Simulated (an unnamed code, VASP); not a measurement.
This is a calculation of Ag for the unnamed code.

The input input.yaml:

```yaml
crystal:
  lattice:
    - [0.0, 2.04275, 2.04275]
    - [2.04275, 0.0, 2.04275]
    - [2.04275, 2.04275, 0.0]
  atoms:
    - { symbol: Ag, position: [0.0, 0.0, 0.0] }
hamiltonian:
  xc: pbe0
  pseudopotentials: { kind: paw_fr }
magnetization:
  noncollinear: true
  spin_orbit: true
kpoints:
  mp_grid: { grid: [5, 5, 5] }
scf:
  occupations: { method: fermi_dirac, width: 0.05 }
output:
  forces: true
  stress: true
  eigenvalues: true
```

Potentials or basis: unnamed-code PAW.

Command:

```sh
$ dft run input.yaml --threads 2 --pin off --max-ram 5632MiB --backend cpu --events-out ev --progress --plain --runs-dir out
```

Question: Translate it to VASP 6.6.1. Potentials there: VASP PAW PBE potentials, release 64 (Ag).

Answer: As run (the cutoff follows the program's own potentials):

POSCAR

```
Ag
1.0
    0.0000000000      2.0427500000      2.0427500000
    2.0427500000      0.0000000000      2.0427500000
    2.0427500000      2.0427500000      0.0000000000
Ag
1
Direct
    0.0000000000      0.0000000000      0.0000000000
```

INCAR.step1

```
ALGO = Normal
EDIFF = 1E-5
ENCUT = 520
GGA = PE
GGA_COMPAT = F
ISIF = 2
ISMEAR = -1
LASPH = T
LMAXMIX = 4
LORBIT = 11
LORBMOM = T
LREAL = F
LSORBIT = T
LWAVE = T
MAGMOM = 0 0 0
NBANDS = 22
NELM = 150
PREC = Accurate
SIGMA = 0.05
```

The input INCAR.step2:

```
AEXX = 0.25
ALGO = Normal
EDIFF = 1E-7
ENCUT = 520
GGA = PE
GGA_COMPAT = F
ISIF = 2
ISMEAR = -1
ISTART = 1
LASPH = T
LCHARG = T
LHFCALC = T
LMAXMIX = 4
LORBIT = 11
LORBMOM = T
LREAL = F
LSORBIT = T
LVHAR = T
LWAVE = F
MAGMOM = 0 0 0
NBANDS = 22
NELM = 150
PREC = Accurate
PRECFOCK = Normal
SIGMA = 0.05
```

The input KPOINTS:

```
k-points
0
Gamma
  5 5 5
```

Potentials or basis: VASP PAW PBE potentials, release 64 (Ag).

Command:

```bash
$ cat potpaw_PBE.64/Ag/POTCAR > POTCAR
$ cp INCAR.step1 INCAR
$ mpirun -np 1 vasp_ncl > vasp.out
$ cp INCAR.step2 INCAR
$ mpirun -np 1 vasp_ncl > vasp.out
```

Both were run:

|  | VASP | unnamed code | unnamed code less VASP |
| --- | --- | --- | --- |
| pressure (GPa) | 2.4 | 2.6 | +0.21 |
| net moment per atom (μB) | 0.04 | 0.00 | -0.040 |

With one functional, cell and mesh, what is left measures potentials, basis and numerics. VASP's potentials hold 11 valence electrons a cell and the unnamed code's 19, so a difference there can come from the potentials and not from the codes.

The k mesh is coarse, so the values compare programs but aren't converged.

Run times:

- unnamed code: 22 s of wall time on 2 threads of an Arm Neoverse V1, started by `dft run input.yaml --threads 2 --pin off --max-ram 5632MiB --backend cpu --events-out ev --progress --plain --runs-dir out`.

Each time is that of a single run on a shared host, so it is rough. A run may also have computed things that aren't shown. The unnamed code was a development build. These times show the scale of the cost.
